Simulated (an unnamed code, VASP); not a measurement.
One calculation of SiO2, two programs

```
Si O
1.0
     4.34980   -2.51198    0.00951
     4.34980    2.51198    0.00951
    -0.01307    0.00000    5.51103
Si O
3 6
Direct
  0.52259 0.47741 0.50000
  0.99963 0.52357 0.83334
  0.47643 0.00037 0.16666
  0.25468 0.58601 0.70496
  0.84004 0.41519 0.62835
  0.58481 0.15996 0.37165
  0.41399 0.74532 0.29504
  0.15916 0.25535 0.03804
  0.74465 0.84084 0.96196
```

Alike in both runs: task single point; functional PBE; k mesh 6 × 6 × 4; occupations gaussian, width 0.02 eV; no spin polarisation.

|  | VASP | unnamed code |
| --- | --- | --- |
| version | VASP 6.6.1 | unnamed code |
| potentials or method | VASP PAW PBE potentials, release 64 (Si, O), cutoff 520 eV | scalar-relativistic, plane waves, PAW |
| valence electrons in the cell | 48 | 48 |

The unnamed code gave:

| Quantity | Value |
| --- | --- |
| gap on the k mesh at the Fermi level (eV) | 5.68 |
| least direct gap on the mesh (eV) | 6.01 |
| pressure (GPa) | 0.0 |
| rms of the force components (eV/Å) | 0.000 |

What did VASP give for the same quantities?

gap on the k mesh at the Fermi level (eV): 5.68; least direct gap on the mesh (eV): 6.01; pressure (GPa): 0.1; rms of the force components (eV/Å): 0.005.

Atom by atom the forces differ by 0.005 eV/Å (rms over components). With one functional, cell and mesh, what is left measures potentials, basis and numerics.

How long it took:

|  | VASP | unnamed code |
| --- | --- | --- |
| wall time | not given | 194 s |
| run on | 1 core | 1 thread |
| processor | Intel Xeon 6975P-C (Granite Rapids) | Arm Neoverse V2 |
| launch command | `mpirun -np 1 vasp_std > vasp.out` | `dft run input.yaml --threads 1 --pin off --max-ram 2560MiB --backend cpu --events-out ev --progress --plain --runs-dir out` |

Each time is that of a single run on a shared host, so it is rough. A run may also have computed things that aren't shown. The unnamed code was a development build. These times show the scale of the cost.
